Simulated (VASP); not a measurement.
# WC (Fm-3m) in VASP: further runs

Runs on WC. Level: r2SCAN. Tasks: single point.

All numbers are computed with VASP 6.6.1; they aren't measurements. Logs are shortened: lines on timing, memory, paths and dates and some standing lists are left out, and cuts for length are marked.

### 1 The cell of the first run

Symmetry: Fm-3m, No. 225, cubic system. The conventional cell has a = 4.385 Å, b = 4.385 Å, c = 4.385 Å, α = 90.00°, β = 90.00°, γ = 90.00°. Within 2.9 Å of W (site symmetry m-3m) lie 6 C at 2.19 Å. C (site symmetry m-3m) has 6 W at 2.19 Å within 2.9 Å.

### 2 Single point, r2SCAN

File POSCAR:

```
WC
1.0
    0.0000000000      2.1926840000      2.1926840000
    2.1926840000      0.0000000000      2.1926840000
    2.1926840000      2.1926840000      0.0000000000
W C
1 1
Direct
    0.0000000000      0.0000000000      0.0000000000
    0.5000000000      0.5000000000      0.5000000000
```

File INCAR.step1:

```
ALGO = Normal
EDIFF = 1E-5
ENCUT = 1430
GGA = PE
GGA_COMPAT = F
ISMEAR = -1
LASPH = T
LCHARG = F
LREAL = F
LWAVE = T
NBANDS = 16
NELM = 120
PREC = Accurate
SIGMA = 0.1
```

File INCAR.step2:

```
ALGO = Normal
EDIFF = 1E-6
ENCUT = 1430
GGA_COMPAT = F
ISIF = 2
ISMEAR = -1
ISTART = 1
LASPH = T
LCHARG = T
LELF = T
LMIXTAU = T
LREAL = F
LVHAR = T
LWAVE = F
METAGGA = R2SCAN
NBANDS = 16
NELM = 120
PREC = Accurate
SIGMA = 0.1
```

File KPOINTS:

```
k-points
0
Gamma
  11 11 11
```

Potentials or basis: VASP PAW PBE potentials, release 64 (W_sv, C_h).

Started as:

```bash
$ cat potpaw_PBE.64/W_sv/POTCAR potpaw_PBE.64/C_h/POTCAR > POTCAR
$ cp INCAR.step1 INCAR
$ mpirun -np 1 vasp_std > vasp.out
$ cp INCAR.step2 INCAR
$ mpirun -np 1 vasp_std > vasp.out
```

OUTCAR:

```text
EDIFF = 1E-6
   ENCUT = 1430
   ISIF = 2
   ISMEAR = -1
   ISTART = 1
   LASPH = T
   LREAL = F
   METAGGA = R2SCAN
   NELM = 120
   PREC = Accurate

 ion  position               nearest neighbor table
   1  0.000  0.000  0.000-   2 2.19   2 2.19   2 2.19   2 2.19   2 2.19   2 2.19
   2  0.500  0.500  0.500-   1 2.19   1 2.19   1 2.19   1 2.19   1 2.19   1 2.19

  LATTYP: Found a face centered cubic cell.
 ALAT       =     4.3853680000

  Lattice vectors:

 A1 = (   0.0000000000,   2.1926840000,   2.1926840000)
 A2 = (   2.1926840000,   0.0000000000,   2.1926840000)
 A3 = (   2.1926840000,   2.1926840000,   0.0000000000)

Analysis of symmetry for initial positions (statically):
=====================================================================
 Subroutine PRICEL returns:
 Original cell was already a primitive cell.

 Routine SETGRP: Setting up the symmetry group for a
 face centered cubic supercell.

 Subroutine GETGRP returns: Found 48 space group operations
 (whereof 48 operations were pure point group operations)
 out of a pool of 48 trial point group operations.

The static configuration has the point symmetry O_h .

Analysis of symmetry for dynamics (positions and initial velocities):
=====================================================================
 Subroutine PRICEL returns:
 Original cell was already a primitive cell.

 Routine SETGRP: Setting up the symmetry group for a
 face centered cubic supercell.

 Subroutine GETGRP returns: Found 48 space group operations
 (whereof 48 operations were pure point group operations)
 out of a pool of 48 trial point group operations.

The dynamic configuration has the point symmetry O_h .

 Subroutine INISYM returns: Found 48 space group operations
 (whereof 48 operations are pure point group operations),
 and found     1 'primitive' translations

----------------------------------------------------------------------------------------

                                     Primitive cell

  volume of cell :      21.0842

  direct lattice vectors                    reciprocal lattice vectors
     0.000000000  2.192684000  2.192684000    -0.228031034  0.228031034  0.228031034
     2.192684000  0.000000000  2.192684000     0.228031034 -0.228031034  0.228031034
     2.192684000  2.192684000  0.000000000     0.228031034  0.228031034 -0.228031034

  length of vectors
     3.100923451  3.100923451  3.100923451     0.394961337  0.394961337  0.394961337

  position of ions in fractional coordinates (direct lattice)
     0.000000000  0.000000000  0.000000000
     0.500000000  0.500000000  0.500000000

  ion indices of the primitive-cell ions
   primitive index   ion index
                 1           1
                 2           2

----------------------------------------------------------------------------------------

 KPOINTS: k-points

Automatic generation of k-mesh.
 Grid dimensions read from file:
 generate k-points for:   11   11   11

 Generating k-lattice:

  Cartesian coordinates                     Fractional coordinates (reciprocal lattice)
    -0.020730094  0.020730094  0.020730094     0.090909091  0.000000000  0.000000000
     0.020730094 -0.020730094  0.020730094     0.000000000  0.090909091  0.000000000
     0.020730094  0.020730094 -0.020730094     0.000000000  0.000000000  0.090909091

  Length of vectors
     0.035905576  0.035905576  0.035905576

  Shift w.r.t. Gamma in fractional coordinates (k-lattice)
     0.000000000  0.000000000  0.000000000

 Subroutine IBZKPT returns following result:
 ===========================================

 Found     56 irreducible k-points:

 Following reciprocal coordinates:
            Coordinates               Weight
  0.000000  0.000000  0.000000      1.000000
  0.090909  0.000000  0.000000      8.000000
  0.181818  0.000000  0.000000      8.000000
  0.272727  0.000000  0.000000      8.000000
  0.363636  0.000000  0.000000      8.000000
  0.454545  0.000000  0.000000      8.000000
[... 16 lines left out ...]
 -0.272727  0.181818  0.000000     24.000000
 -0.181818  0.181818  0.000000     12.000000
 [... further k-points ...]
   k-points           NKPTS =     56   k-points in BZ     NKDIM =     56   number of bands    NBANDS=     16
   number of dos      NEDOS =    301   number of ions     NIONS =      2
   total plane-waves  NPLWV =  64000
   dimension x,y,z NGX =    40 NGY =   40 NGZ =   40
   dimension x,y,z NGXF=    80 NGYF=   80 NGZF=   80
   ions per type =               1   1
   NGX,Y,Z   is equivalent  to a cutoff of  21.44, 21.44, 21.44 a.u.
   NGXF,Y,Z  is equivalent  to a cutoff of  42.89, 42.89, 42.89 a.u.
 SYSTEM =  unknown system
   PREC   = accura    normal or accurate (medium, high low for compatibility)
   ISTART =      1    job   : 0-new  1-cont  2-samecut
   ICHARG =      0    charge: 1-file 2-atom 10-const
   ISPIN  =      1    spin polarized calculation?
   LNONCOLLINEAR =      F non collinear calculations
   LSORBIT =      F    spin-orbit coupling
   LASPH  =      T    aspherical Exc in radial PAW
   ENCUT  = 1430.0 eV 105.10 Ry   10.25 a.u.   9.56  9.56  9.56*2*pi/ulx,y,z
   NELM   =    120;   NELMIN=  2; NELMDL=  0     # of ELM steps
   EDIFF  = 0.1E-05   stopping-criterion for ELM
   LREAL  =      F    real-space projection
   EDIFFG = 0.1E-04   stopping-criterion for IOM
   NSW    =      0    number of steps for IOM
   IBRION =     -1    ionic relax: 0-MD 1-quasi-New 2-CG
   NFREE  =      0    steps in history (QN), initial steepest desc. (CG)
   ISIF   =      2    stress and relaxation
   ISYM   =      2    0-nonsym 1-usesym 2-fastsym
   POTIM  = 0.5000    time-step for ionic-motion
   TEBEG  =    0.0;   TEEND  =   0.0 temperature during run
   PSTRESS=    0.0 pullay stress
   NELECT =      18.0000    total number of electrons
   NUPDOWN=      -1.0000    fix difference up-down
   EMIN   =  10.00;   EMAX   =-10.00  energy-range for DOS
   EFERMI =   0.00;   METHOD = LEGACY
   ISMEAR =    -1;   SIGMA  =   0.10  broadening in eV -4-tet -1-fermi 0-gaus
   EFERMI_NEDOS =   21; number of points for ismear=-14 and -15
   IALGO  =     38    algorithm
   IMIX   =      4    mixing-type and parameters
     AMIX     =   0.40;   BMIX     =  1.00
     AMIX_MAG =   1.60;   BMIX_MAG =  1.00
  volume/ion in A,a.u.               =      10.54        71.14
  Fermi-wavevector in a.u.,A,eV,Ry     =   1.553029  2.934800 32.815887  2.411900
  Thomas-Fermi vector in A             =   2.657319
   LORBIT       =      0    0 simple, 1 ext, 2 COOP (PROOUT), +10 PAW based schemes
   METAGGA = R2SCAN    functional components
   LHFCALC =     F    Hartree Fock is set to
   AEXX    =    0.0000 exact exchange contribution
   IVDW    =     0    specifies the selected vdW correction
   LEPSILON=     F    determine dielectric tensor
   LRPA    =     F    only Hartree local field effects (RPA)
 non-spin polarized calculation
  energy-cutoff  :     1430.00
  volume of cell :       21.08
 maximum number of plane-waves:      2637
   NGX = 19   NGY = 19   NGZ = 19

 number of electron      18.0000000 magnetization

 Free energy of the ion-electron system (eV)
  ---------------------------------------------------
  ext. energy  EPLUGINS =         0.00000000
  ---------------------------------------------------
  free energy    TOTEN  =       -60.64199901 eV

  energy without entropy =      -60.60232208  energy(sigma->0) =      -60.62216054

 E-fermi :  12.7444     XC(G=0): -14.8533

 val. band max:       12.7255768340   @ k =  -0.2727   0.4545   0.1818
 cond. band min:      12.7821470788   @ k =   0.4545   0.0909   0.0000
 fundamental gap:      0.0565702448
 Fermi energy:        12.7444254048

 k-point     1 :       0.0000    0.0000    0.0000
  band No.  band energies     occupation
      1     -64.7271      2.00000
      2     -28.0628      2.00000
      3     -28.0628      2.00000
      4     -28.0628      2.00000
      5      -3.9758      2.00000
      6       9.8924      2.00000
[... 8 lines left out ...]
     15      23.3267      0.00000
     16      36.5487      0.00000

 k-point     2 :       0.0909    0.0000    0.0000
  band No.  band energies     occupation
      1     -64.7238      2.00000
      2     -28.1144      2.00000
      3     -28.0682      2.00000
      4     -28.0682      2.00000
      5      -3.7377      2.00000
      6       9.0536      2.00000
[... 8 lines left out ...]
     15      23.8628      0.00000
     16      34.4372      0.00000

 k-point     3 :       0.1818    0.0000    0.0000
  band No.  band energies     occupation
      1     -64.7150      2.00000
      2     -28.2510      2.00000
      3     -28.0826      2.00000
      4     -28.0826      2.00000
      5      -3.0573      2.00000
      6       7.4841      2.00000
[... 8 lines left out ...]
     15      25.0973      0.00000
     16      31.7010      0.00000

 k-point     4 :       0.2727    0.0000    0.0000
  band No.  band energies     occupation
      1     -64.7034      2.00000
      2     -28.4255      2.00000
      3     -28.1015      2.00000
      4     -28.1015      2.00000
      5      -2.0293      2.00000
      6       5.7947      2.00000
[... 8 lines left out ...]
     15      25.8849      0.00000
     16      29.7236      0.00000

 k-point     5 :       0.3636    0.0000    0.0000
  band No.  band energies     occupation
      1     -64.6928      2.00000
      2     -28.5817      2.00000
      3     -28.1187      2.00000
      4     -28.1187      2.00000
      5      -0.7920      2.00000
      6       4.1785      2.00000
[... 8 lines left out ...]
     15      26.7279      0.00000
     16      27.0693      0.00000

 k-point     6 :       0.4545    0.0000    0.0000
  band No.  band energies     occupation
      1     -64.6864      2.00000
      2     -28.6729      2.00000
      3     -28.1289      2.00000
      4     -28.1289      2.00000
      5       0.4017      2.00000
      6       2.8256      2.00000
[... 8 lines left out ...]
     15      25.3103      0.00000
     16      25.3103      0.00000

 k-point     7 :       0.0909    0.0909    0.0000
  band No.  band energies     occupation
      1     -64.7227      2.00000
      2     -28.1107      2.00000
      3     -28.0804      2.00000
      4     -28.0804      2.00000
      5      -3.6640      2.00000
      6       8.7403      2.00000
[... 8 lines left out ...]
     15      24.0473      0.00000
     16      34.2747      0.00000

 k-point     8 :       0.1818    0.0909    0.0000
  band No.  band energies     occupation
      1     -64.7157      2.00000
      2     -28.2121      2.00000
      3     -28.1006      2.00000
      4     -28.0896      2.00000
      5      -3.1499      2.00000
      6       7.3272      2.00000
[... 8 lines left out ...]
     15      25.0987      0.00000
     16      31.6466      0.00000

 k-point     9 :       0.2727    0.0909    0.0000
  band No.  band energies     occupation
      1     -64.7050      2.00000
      2     -28.3702      2.00000
      3     -28.1223      2.00000
      4     -28.1060      2.00000
      5      -2.2736      2.00000
      6       5.9510      2.00000
[... 8 lines left out ...]
     15      25.9895      0.00000
     16      29.4912      0.00000
[... 172 lines left out ...]
 k-point    19 :       0.3636    0.1818    0.0000
  band No.  band energies     occupation
      1     -64.6920      2.00000
      2     -28.4779      2.00000
      3     -28.1805      2.00000
      4     -28.1741      2.00000
      5      -1.4378      2.00000
      6       4.8287      2.00000
[... 8 lines left out ...]
     15      25.4498      0.00000
     16      28.1490      0.00000

 k-point    20 :       0.4545    0.1818    0.0000
  band No.  band energies     occupation
      1     -64.6839      2.00000
      2     -28.5788      2.00000
      3     -28.2186      2.00000
      4     -28.1790      2.00000
      5      -0.6106      2.00000
      6       4.1247      2.00000
[... 8 lines left out ...]
     15      24.6764      0.00000
     16      27.3166      0.00000

 k-point    21 :      -0.4545    0.1818    0.0000
  band No.  band energies     occupation
      1     -64.6804      2.00000
      2     -28.6192      2.00000
      3     -28.2523      2.00000
      4     -28.1681      2.00000
      5      -0.0335      2.00000
      6       3.5562      2.00000
[... 8 lines left out ...]
     15      25.2773      0.00000
     16      27.0334      0.00000

 k-point    22 :      -0.3636    0.1818    0.0000
  band No.  band energies     occupation
      1     -64.6825      2.00000
      2     -28.5905      2.00000
      3     -28.2677      2.00000
      4     -28.1449      2.00000
      5      -0.1245      2.00000
      6       3.6006      2.00000
[... 8 lines left out ...]
     15      25.7354      0.00000
     16      26.7139      0.00000

 k-point    23 :      -0.2727    0.1818    0.0000
  band No.  band energies     occupation
      1     -64.6896      2.00000
      2     -28.5077      2.00000
      3     -28.2531      2.00000
      4     -28.1166      2.00000
      5      -0.8693      2.00000
      6       4.3696      2.00000
[... 8 lines left out ...]
     15      26.0019      0.00000
     16      26.7592      0.00000

 k-point    24 :      -0.1818    0.1818    0.0000
  band No.  band energies     occupation
      1     -64.6995      2.00000
      2     -28.4057      2.00000
      3     -28.2026      2.00000
      4     -28.0922      2.00000
      5      -1.7939      2.00000
      6       5.4943      2.00000
[... 8 lines left out ...]
     15      26.2088      0.00000
     16      27.1725      0.00000

 [... further k-points ...]

------------------------ aborting loop because EDIFF is reached ----------------------------------------

  FORCE on cell =-STRESS in cart. coord.  units (eV):
  Direction    XX          YY          ZZ          XY          YZ          ZX
  --------------------------------------------------------------------------------------
  -------------------------------------------------------------------------------------
  Total       -0.4622727     -0.4622727     -0.4622727     -0.0000000      0.0000000      0.0000000
  in kB      -35.1277810    -35.1277810    -35.1277810     -0.0000000      0.0000000      0.0000000
  external PRESSURE =     -35.1277810 kB  Pullay stress =       0.0000000 kB

 VOLUME and BASIS-vectors are now :
 -----------------------------------------------------------------------------
  energy-cutoff  :     1430.00
  volume of cell :       21.08
      direct lattice vectors                 reciprocal lattice vectors
     0.000000000  2.192684000  2.192684000    -0.228031034  0.228031034  0.228031034
     2.192684000  0.000000000  2.192684000     0.228031034 -0.228031034  0.228031034
     2.192684000  2.192684000  0.000000000     0.228031034  0.228031034 -0.228031034

 POSITION                                       TOTAL-FORCE (eV/Angst)
 -----------------------------------------------------------------------------------
      0.00000      0.00000      0.00000         0.000000      0.000000      0.000000
      2.19268      2.19268      2.19268         0.000000      0.000000      0.000000
 -----------------------------------------------------------------------------------
    total drift:                                0.000000     -0.000000     -0.000000

  FREE ENERGIE OF THE ION-ELECTRON SYSTEM (eV)
  ---------------------------------------------------
  free  energy   TOTEN  =       -60.6419990106 eV

  energy  without entropy=      -60.6023220789  energy(sigma->0) =      -60.62216054
```

Run time: 2.1 min. Hardware: 1 thread of Intel Xeon 6975P-C (Granite Rapids), shared host; peak memory 0.33 GiB.

Results:

```yaml
Free_energy: -60.6420 eV
Pressure: -3.5 GPa
Band_gap_on_the_k_mesh: zero (bands 9 and 10 overlap by 3.21 eV)
```

Caveat: the cell stands under tension; the PAW data sets were made with another functional, which shifts forces and pressure a little; spin-orbit coupling is left out, which moves the levels of the heavy elements.

(Part 1 of 2 ends here.)

The gap in the log of VASP goes by the Fermi energy; the results here count the filled bands.